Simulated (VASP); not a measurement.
Input of a VASP 6.6.1 run:

Contents of INCAR:

```
SYSTEM = CdTe
ALGO = Normal
EDIFF = 1E-6
ENCUT = 500
GGA = PE
GGA_COMPAT = .FALSE.
ISIF = 2
ISMEAR = 0
LASPH = .TRUE.
LCHARG = .FALSE.
LREAL = .FALSE.
LWAVE = .FALSE.
NBANDS = 16
NELM = 120
PREC = Accurate
SIGMA = 0.02
```

KPOINTS

```
k-points
0
G
  10 10 10
  0 0 0
```

Contents of POSCAR:

```
CdTe
1.0
    0.0000000000      3.2066173479      3.2066173479
    3.2066173479      0.0000000000      3.2066173479
    3.2066173479      3.2066173479      0.0000000000
Cd Te
1 1
Direct
    0.0000000000      0.0000000000      0.0000000000
    0.2500000000      0.2500000000      0.2500000000
```

Potentials or basis: VASP PAW PBE potentials, release 64 (Cd, Te).

Launch:

```console
$ cat potpaw_PBE.64/Cd/POTCAR potpaw_PBE.64/Te/POTCAR > POTCAR
$ mpirun -np 1 vasp_std > vasp.out
```

Problem. Predict the band gap on the k mesh.

Solution. 0.87 eV.

Problem. What does it give for the pressure?

Solution. 4.3 GPa.

Caveat: the cell stands under pressure; spin-orbit coupling is left out, which moves the levels of the heavy elements. As with any semilocal functional, this PBE gap is likely too small.

Run time: the PBE single point behind this (2 atoms in its input) took 27 s on one MPI rank of Intel Xeon 8481C. The host was shared, so the time is rough.
